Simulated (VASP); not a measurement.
Wanted: the native input for a VASP 6.6.1 run.

- Task: single point
- Functional: PBE
- Potentials or basis: VASP PAW PBE potentials, release 64 (As)
- Cutoff: 500 eV
- k mesh: 12 × 12 × 12
- Occupations: gaussian, width 0.1 eV
- Spin: no spin polarisation
- Dipole correction: no
- Further INCAR settings: ALGO = Normal; EDIFF = 1e-06; NBANDS = 14

The structure of As lies in POSCAR:

```
As
1.0
   -2.6072550662      2.6072550662      2.6072550662
    2.6072550662     -2.6072550662      2.6072550662
    2.6072550662      2.6072550662     -2.6072550662
As
3
Direct
    0.0000000000      0.5000000000      0.5000000000
    0.5000000000      0.0000000000      0.5000000000
    0.5000000000      0.5000000000      0.0000000000
```

This isn't the form of As at room conditions, which is rhombohedral.

These files were run (other wordings do the same):

INCAR

```
ALGO = Normal
EDIFF = 1E-6
ENCUT = 500
GGA = PE
GGA_COMPAT = F
ISIF = 2
ISMEAR = 0
LASPH = T
LCHARG = T
LELF = T
LREAL = F
LVHAR = T
LWAVE = F
NBANDS = 14
NELM = 120
PREC = Accurate
SIGMA = 0.1
```

KPOINTS

```
k-points
0
Gamma
  12 12 12
```

Potentials or basis: VASP PAW PBE potentials, release 64 (As).

Command:

```console
$ cat potpaw_PBE.64/As/POTCAR > POTCAR
$ mpirun -np 1 vasp_std > vasp.out
```

Results of the run:

The pressure is 0.1 GPa and the band gap on the k mesh is zero (an odd number of electrons rules out a gap without spin polarisation).

Caveat: an odd number of electrons without spin polarisation forces a metal; a magnetic or distorted state may lie lower.

Run time: 35 s on 1 thread of Intel Xeon 8481C (shared host), peak memory 0.23 GiB.
